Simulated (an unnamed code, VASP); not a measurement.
# FeGe in VASP and in the unnamed code

```
Ge Fe
1.0
     4.68900    0.00000    0.00000
     0.00000    4.68900    0.00000
     0.00000    0.00000    4.68900
Ge Fe
4 4
Direct
  0.15800 0.34200 0.65800
  0.34200 0.65800 0.15800
  0.65800 0.15800 0.34200
  0.84200 0.84200 0.84200
  0.86500 0.63500 0.36500
  0.63500 0.36500 0.86500
  0.36500 0.86500 0.63500
  0.13500 0.13500 0.13500
```

Alike in both runs: task single point; functional PBEsol; k mesh 5 × 5 × 5; occupations fermi-dirac, width 0.05 eV; collinear spin; fixed moment 9 μB.

```csv
,VASP,unnamed code
version,VASP 6.6.1,unnamed code
potentials or method,"VASP PAW PBE potentials, release 64 (Ge_d, Fe)",unnamed-code PAW
plane-wave cutoff (eV),520,420
valence electrons in the cell,88,120
```

```csv
,VASP,unnamed code,unnamed code less VASP
pressure (GPa),3.6,3.3,-0.33
rms of the force components (eV/Å),0.166,0.163,-0.0029
net moment per atom (μB),1.12,1.12,0.000
size of the moment on the site where the two differ most (μB),2.27,2.24,-0.026
```

VASP's potentials were made for PBE, not for PBEsol. Site moments also hang on the region over which each program counts them. Atom by atom the forces differ by 0.004 eV/Å (rms over components). VASP's potentials hold 88 valence electrons a cell and the unnamed code's 120, so a difference there can come from the potentials and not from the codes.

Run times:

|  | VASP | unnamed code |
| --- | --- | --- |
| wall time | not given | 5.5 s |
| run on | 1 core | 4 threads |
| processor | AMD EPYC 9R45 (Zen 5) | Arm Neoverse V2 |
| launch command | `mpirun -np 1 vasp_std > vasp.out` | `dft run input.yaml --threads 4 --pin off --max-ram 11264MiB --backend cpu --events-out ev --progress --plain --runs-dir out` |

Each run was timed once on a host shared with other jobs, which can slow it. A run may also have computed things that aren't shown. The unnamed code was a development build.
